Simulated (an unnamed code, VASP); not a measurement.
**AlAs: VASP beside the unnamed code**

INCAR

```
ALGO = Normal
EDIFF = 1E-6
ENCUT = 500
GGA_COMPAT = F
ISIF = 2
ISMEAR = 0
LASPH = T
LCHARG = T
LELF = T
LREAL = F
LVHAR = T
LWAVE = F
NBANDS = 11
NELM = 120
PREC = Accurate
SIGMA = 0.05
```

KPOINTS

```
k-points
0
Gamma
  8 8 8
```

File POSCAR:

```
AlAs
1.0
    0.0000000000      2.7674356171      2.7674356171
    2.7674356171      0.0000000000      2.7674356171
    2.7674356171      2.7674356171      0.0000000000
Al As
1 1
Direct
    0.0000000000      0.0000000000      0.0000000000
    0.7500000000      0.7500000000      0.7500000000
```

Input for the unnamed code:

```yaml
crystal:
  lattice:
    - [0.0, 2.7674356171, 2.7674356171]
    - [2.7674356171, 0.0, 2.7674356171]
    - [2.7674356171, 2.7674356171, 0.0]
  atoms:
    - { symbol: Al, position: [0.0, 0.0, 0.0] }
    - { symbol: As, position: [0.75, 0.75, 0.75] }
basis:
  ecutwfc: 420
kpoints:
  mp_grid: { grid: [8, 8, 8] }
hamiltonian:
  xc: lda
  pseudopotentials: { kind: paw, paw: { folder: soft_1 } }
scf:
  occupations: { method: gaussian, width: 0.05 }
output:
  forces: true
  stress: true
  eigenvalues: true
```

Change from the starting cell: mode 4 frozen in at +0.000 Å, equal normal strain along x, y and z -0.0167.

Alike in both runs: task single point; functional LDA; k mesh 8 × 8 × 8; occupations gaussian, width 0.05 eV; no spin polarisation.

```csv
,VASP,unnamed code
version,VASP 6.6.1,unnamed code
potentials or method,"VASP PAW LDA potentials, release 64 (Al, As), cutoff 500 eV","scalar-relativistic, plane waves, PAW"
valence electrons in the cell,8,18
```

The unnamed code gave:

```
gap on the k mesh at the Fermi level (eV) : 1.24
least direct gap on the mesh (eV)         : 2.39
pressure (GPa)                            : 4.3
```

**Question.** Estimate VASP's values.

**Answer.** gap on the k mesh at the Fermi level (eV): 1.22; least direct gap on the mesh (eV): 2.43; pressure (GPa): 4.7.

LDA's correlation is that of Perdew and Zunger in VASP and of Perdew and Wang (1992) in the unnamed code. VASP's potentials hold 8 valence electrons a cell and the unnamed code's 18, so a difference there can come from the potentials and not from the codes.

Run times:

|  | VASP | unnamed code |
| --- | --- | --- |
| wall time | not given | 3.7 s |
| run on | 1 core | 1 thread |
| processor | Intel Xeon Platinum 8259CL (Skylake/Cascade Lake) | Arm Neoverse N1 |
| launch command | `mpirun -np 1 vasp_std > vasp.out` | `dft run input.yaml --threads 1 --pin off --max-ram 2048MiB --backend cpu --events-out ev --progress --plain --runs-dir out` |

Each time is that of a single run on a shared host, so it is rough. A run may also have computed things that aren't shown. The unnamed code was a development build.
